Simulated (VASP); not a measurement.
# Zr (P6_3/mmc) in VASP: further runs

Zr is run at these levels: revPBE; tasks: single point.

Program: VASP 6.6.1. These are calculated values, not measurements. Logs are shortened: lines on timing, memory, paths and dates and some standing lists are left out, and cuts for length are marked.

**1. The cell of the first run**

The structure is hexagonal, space group P6_3/mmc (No. 194). Conventional cell: a = 3.198 Å, b = 3.198 Å, c = 10.340 Å, α = 90.00°, β = 90.00°, γ = 120.00°. Within 4.2 Å of Zr (site symmetry -3m) lie 12 Zr at 3.18 to 3.20 Å. Within 4.2 Å of Zr (site symmetry -6m2) lie 12 Zr at 3.18 to 3.20 Å.

**2. Single point, revPBE (22.90 Å³/atom)**

Input file INCAR:

```
SYSTEM = Zr
  ALGO = Normal
  EDIFF = 1E-7
  ENCUT = 520
  GGA = RE
  ISIF = 2
  ISMEAR = -1
  LASPH = .True.
  LCHARG = .True.
  LELF = .True.
  LREAL = .False.
  LVHAR = .True.
  LWAVE = .False.
  NBANDS = 32
  NELM = 80
  PREC = Accurate
  SIGMA = 0.1
```

Input file KPOINTS:

```
k-points
0
Gamma
  13 13 4
  0 0 0
```

Input file POSCAR:

```
Zr
1.0
    3.1981303779      0.0000000000      0.0000000000
   -1.5990651890      2.7696621519      0.0000000000
    0.0000000000      0.0000000000     10.3399535889
Zr
4
Direct
    1.0000000000      1.0000000000      0.0000000000
    0.0000000000      0.0000000000      0.5000000000
    0.3333333333      0.6666666667      0.2500000000
    0.6666666667      0.3333333333      0.7500000000
```

Potentials or basis: VASP PAW PBE potentials, release 64 (Zr_sv).

On the command line:

```console
$ cat potpaw_PBE.64/Zr_sv/POTCAR > POTCAR
$ mpirun -np 1 vasp_std > vasp.out
```

OUTCAR:

```text
SYSTEM = Zr
   EDIFF = 1E-7
   ENCUT = 520
   GGA = RE
   ISIF = 2
   ISMEAR = -1
   LASPH = .True.
   LREAL = .False.
   NELM = 80
   PREC = Accurate

 ion  position               nearest neighbor table
   1  0.000  0.000  0.000-   3 3.18   4 3.18   4 3.18   3 3.18   4 3.18   3 3.18
   2  0.000  0.000  0.500-   3 3.18   4 3.18   4 3.18   3 3.18   4 3.18   3 3.18
   3  0.333  0.667  0.250-   1 3.18   2 3.18   1 3.18   2 3.18   1 3.18   2 3.18
   4  0.667  0.333  0.750-   1 3.18   2 3.18   1 3.18   2 3.18   1 3.18   2 3.18

  LATTYP: Found a hexagonal cell.
 ALAT       =     3.1981303779
 C/A-ratio  =     3.2331244718

  Lattice vectors:

 A1 = (   3.1981303779,   0.0000000000,   0.0000000000)
 A2 = (  -1.5990651890,   2.7696621519,   0.0000000000)
 A3 = (   0.0000000000,   0.0000000000,  10.3399535889)

Analysis of symmetry for initial positions (statically):
=====================================================================
 Subroutine PRICEL returns:
 Original cell was already a primitive cell.

 Routine SETGRP: Setting up the symmetry group for a
 hexagonal supercell.

 Subroutine GETGRP returns: Found 24 space group operations
 (whereof 12 operations were pure point group operations)
 out of a pool of 24 trial point group operations.

The static configuration has the point symmetry D_3d.
 The point group associated with its full space group is D_6h.

Analysis of symmetry for dynamics (positions and initial velocities):
=====================================================================
 Subroutine PRICEL returns:
 Original cell was already a primitive cell.

 Routine SETGRP: Setting up the symmetry group for a
 hexagonal supercell.

 Subroutine GETGRP returns: Found 24 space group operations
 (whereof 12 operations were pure point group operations)
 out of a pool of 24 trial point group operations.

The dynamic configuration has the point symmetry D_3d.
 The point group associated with its full space group is D_6h.

 Subroutine INISYM returns: Found 24 space group operations
 (whereof 12 operations are pure point group operations),
 and found     1 'primitive' translations

----------------------------------------------------------------------------------------

                                     Primitive cell

  volume of cell :      91.5886

  direct lattice vectors                    reciprocal lattice vectors
     3.198130378  0.000000000  0.000000000     0.312682687  0.180527434  0.000000000
    -1.599065189  2.769662152  0.000000000     0.000000000  0.361054867  0.000000000
     0.000000000  0.000000000 10.339953589     0.000000000  0.000000000  0.096712233

  length of vectors
     3.198130378  3.198130378 10.339953589     0.361054867  0.361054867  0.096712233

  position of ions in fractional coordinates (direct lattice)
     0.000000000  0.000000000  0.000000000
     0.000000000  0.000000000  0.500000000
     0.333333333  0.666666667  0.250000000
     0.666666667  0.333333333  0.750000000

  ion indices of the primitive-cell ions
   primitive index   ion index
                 1           1
                 2           2
                 3           3
                 4           4

----------------------------------------------------------------------------------------

 KPOINTS: k-points

Automatic generation of k-mesh.
 Grid dimensions read from file:
 generate k-points for:   13   13    4

 Generating k-lattice:

  Cartesian coordinates                     Fractional coordinates (reciprocal lattice)
     0.024052514  0.013886726  0.000000000     0.076923077  0.000000000  0.000000000
     0.000000000  0.027773451  0.000000000     0.000000000  0.076923077  0.000000000
     0.000000000  0.000000000  0.024178058     0.000000000  0.000000000  0.250000000

  Length of vectors
     0.027773451  0.027773451  0.024178058

  Shift w.r.t. Gamma in fractional coordinates (k-lattice)
     0.000000000  0.000000000  0.000000000

 Subroutine IBZKPT returns following result:
 ===========================================

 Found     63 irreducible k-points:

 Following reciprocal coordinates:
            Coordinates               Weight
  0.000000  0.000000  0.000000      1.000000
  0.076923  0.000000  0.000000      6.000000
  0.153846  0.000000  0.000000      6.000000
  0.230769  0.000000  0.000000      6.000000
  0.307692  0.000000  0.000000      6.000000
  0.384615  0.000000  0.000000      6.000000
[... 16 lines left out ...]
  0.076923  0.000000  0.250000     12.000000
  0.153846  0.000000  0.250000     12.000000
 [... further k-points ...]
   k-points           NKPTS =     63   k-points in BZ     NKDIM =     63   number of bands    NBANDS=     32
   number of dos      NEDOS =    301   number of ions     NIONS =      4
   total plane-waves  NPLWV =  46080
   dimension x,y,z NGX =    24 NGY =   24 NGZ =   80
   dimension x,y,z NGXF=    48 NGYF=   48 NGZF=  160
   ions per type =               4
   NGX,Y,Z   is equivalent  to a cutoff of  12.48, 12.48, 12.86 a.u.
   NGXF,Y,Z  is equivalent  to a cutoff of  24.95, 24.95, 25.72 a.u.
 SYSTEM =  Zr
   PREC   = accura    normal or accurate (medium, high low for compatibility)
   ISTART =      0    job   : 0-new  1-cont  2-samecut
   ICHARG =      2    charge: 1-file 2-atom 10-const
   ISPIN  =      1    spin polarized calculation?
   LNONCOLLINEAR =      F non collinear calculations
   LSORBIT =      F    spin-orbit coupling
   LASPH  =      T    aspherical Exc in radial PAW
   ENCUT  =  520.0 eV  38.22 Ry    6.18 a.u.   5.95  5.95 19.23*2*pi/ulx,y,z
   NELM   =     80;   NELMIN=  2; NELMDL= -5     # of ELM steps
   EDIFF  = 0.1E-06   stopping-criterion for ELM
   LREAL  =      F    real-space projection
   EDIFFG = 0.1E-05   stopping-criterion for IOM
   NSW    =      0    number of steps for IOM
   IBRION =     -1    ionic relax: 0-MD 1-quasi-New 2-CG
   NFREE  =      0    steps in history (QN), initial steepest desc. (CG)
   ISIF   =      2    stress and relaxation
   ISYM   =      2    0-nonsym 1-usesym 2-fastsym
   POTIM  = 0.5000    time-step for ionic-motion
   TEBEG  =    0.0;   TEEND  =   0.0 temperature during run
   PSTRESS=    0.0 pullay stress
   NELECT =      48.0000    total number of electrons
   NUPDOWN=      -1.0000    fix difference up-down
   EMIN   =  10.00;   EMAX   =-10.00  energy-range for DOS
   EFERMI =   0.00;   METHOD = LEGACY
   ISMEAR =    -1;   SIGMA  =   0.10  broadening in eV -4-tet -1-fermi 0-gaus
   EFERMI_NEDOS =   21; number of points for ismear=-14 and -15
   IALGO  =     38    algorithm
   IMIX   =      4    mixing-type and parameters
     AMIX     =   0.40;   BMIX     =  1.00
     AMIX_MAG =   1.60;   BMIX_MAG =  1.00
  volume/ion in A,a.u.               =      22.90       154.52
  Fermi-wavevector in a.u.,A,eV,Ry     =   1.319901  2.494251 23.703239  1.742139
  Thomas-Fermi vector in A             =   2.449766
   LORBIT       =      0    0 simple, 1 ext, 2 COOP (PROOUT), +10 PAW based schemes
   GGA     = RE    functional components
   LHFCALC =     F    Hartree Fock is set to
   AEXX    =    0.0000 exact exchange contribution
   IVDW    =     0    specifies the selected vdW correction
   LEPSILON=     F    determine dielectric tensor
   LRPA    =     F    only Hartree local field effects (RPA)
 non-spin polarized calculation
  energy-cutoff  :      520.00
  volume of cell :       91.59
 maximum number of plane-waves:      2497
 NGX is ok and might be reduce to    24

 number of electron      48.0000000 magnetization

 Free energy of the ion-electron system (eV)
  ---------------------------------------------------
  ext. energy  EPLUGINS =         0.00000000
  ---------------------------------------------------
  free energy    TOTEN  =       -32.59799178 eV

  energy without entropy =      -32.39275752  energy(sigma->0) =      -32.49537465

 E-fermi :   9.1579     XC(G=0): -11.1052

 val. band max:        9.1504705611   @ k =   0.3846   0.0000   0.2500
 cond. band min:       9.1582169560   @ k =   0.3846   0.1538   0.2500
 fundamental gap:      0.0077463949
 Fermi energy:         9.1579096238

 k-point     1 :       0.0000    0.0000    0.0000
  band No.  band energies     occupation
      1     -39.5714      2.00000
      2     -39.5084      2.00000
      3     -39.4765      2.00000
      4     -39.4121      2.00000
      5     -18.0924      2.00000
      6     -17.5970      2.00000
[... 24 lines left out ...]
     31      10.6130      0.00000
     32      10.6130      0.00000

 k-point     2 :       0.0769    0.0000    0.0000
  band No.  band energies     occupation
      1     -39.5641      2.00000
      2     -39.5029      2.00000
      3     -39.4711      2.00000
      4     -39.4086      2.00000
      5     -18.0734      2.00000
      6     -17.6033      2.00000
[... 24 lines left out ...]
     31      10.6338      0.00000
     32      10.7536      0.00000

 k-point     3 :       0.1538    0.0000    0.0000
  band No.  band energies     occupation
      1     -39.5434      2.00000
      2     -39.4878      2.00000
      3     -39.4560      2.00000
      4     -39.3993      2.00000
      5     -18.0189      2.00000
      6     -17.6345      2.00000
[... 24 lines left out ...]
     31      11.0283      0.00000
     32      11.1634      0.00000

 k-point     4 :       0.2308    0.0000    0.0000
  band No.  band energies     occupation
      1     -39.5131      2.00000
      2     -39.4663      2.00000
      3     -39.4346      2.00000
      4     -39.3870      2.00000
      5     -17.9376      2.00000
      6     -17.7207      2.00000
[... 654 lines left out ...]
     31      10.5145      0.00000
     32      10.5145      0.00000

 k-point    23 :       0.0769    0.0000    0.2500
  band No.  band energies     occupation
      1     -39.5585      2.00000
      2     -39.5201      2.00000
      3     -39.4537      2.00000
      4     -39.4144      2.00000
      5     -18.0384      2.00000
      6     -17.7853      2.00000
[... 24 lines left out ...]
     31      10.5158      0.00000
     32      10.6375      0.00000

 k-point    24 :       0.1538    0.0000    0.2500
  band No.  band energies     occupation
      1     -39.5382      2.00000
      2     -39.5030      2.00000
      3     -39.4406      2.00000
      4     -39.4046      2.00000
      5     -17.9896      2.00000
      6     -17.7791      2.00000
[... 24 lines left out ...]
     31      10.8252      0.00000
     32      10.9864      0.00000

 [... further k-points ...]

------------------------ aborting loop because EDIFF is reached ----------------------------------------

  FORCE on cell =-STRESS in cart. coord.  units (eV):
  Direction    XX          YY          ZZ          XY          YZ          ZX
  --------------------------------------------------------------------------------------
  -------------------------------------------------------------------------------------
  Total        2.1604392      2.1604392      2.2726511     -0.0000000     -0.0000000      0.0000000
  in kB       37.7929759     37.7929759     39.7559186     -0.0000000     -0.0000000      0.0000000
  external PRESSURE =      38.4472901 kB  Pullay stress =       0.0000000 kB

 VOLUME and BASIS-vectors are now :
 -----------------------------------------------------------------------------
  energy-cutoff  :      520.00
  volume of cell :       91.59
      direct lattice vectors                 reciprocal lattice vectors
     3.198130378  0.000000000  0.000000000     0.312682687  0.180527434  0.000000000
    -1.599065189  2.769662152  0.000000000     0.000000000  0.361054867  0.000000000
     0.000000000  0.000000000 10.339953589     0.000000000  0.000000000  0.096712233

 POSITION                                       TOTAL-FORCE (eV/Angst)
 -----------------------------------------------------------------------------------
      0.00000      0.00000      0.00000        -0.000000      0.000000      0.000000
      0.00000      0.00000      5.16998        -0.000000      0.000000      0.000000
     -0.00000      1.84644      2.58499         0.000000     -0.000000      0.000000
      1.59907      0.92322      7.75497        -0.000000      0.000000     -0.000000
 -----------------------------------------------------------------------------------
    total drift:                               -0.000000      0.000000     -0.000000

  FREE ENERGIE OF THE ION-ELECTRON SYSTEM (eV)
  ---------------------------------------------------
  free  energy   TOTEN  =       -32.5979917782 eV

  energy  without entropy=      -32.3927575247  energy(sigma->0) =      -32.49537465
```

Run time: 3.7 min. Hardware: 1 thread of AMD EPYC 7R43 (Zen 3), shared host; peak memory 0.24 GiB.

What came out:

```
Free energy            : -32.5980 eV
Pressure               : 3.8 GPa
Band gap on the k mesh : zero (bands 24 and 25 overlap by 1.34 eV)
```

Caveat: the cell stands under pressure; the PAW data sets were made with another functional, which shifts forces and pressure a little.

[end of part 1 of 2]
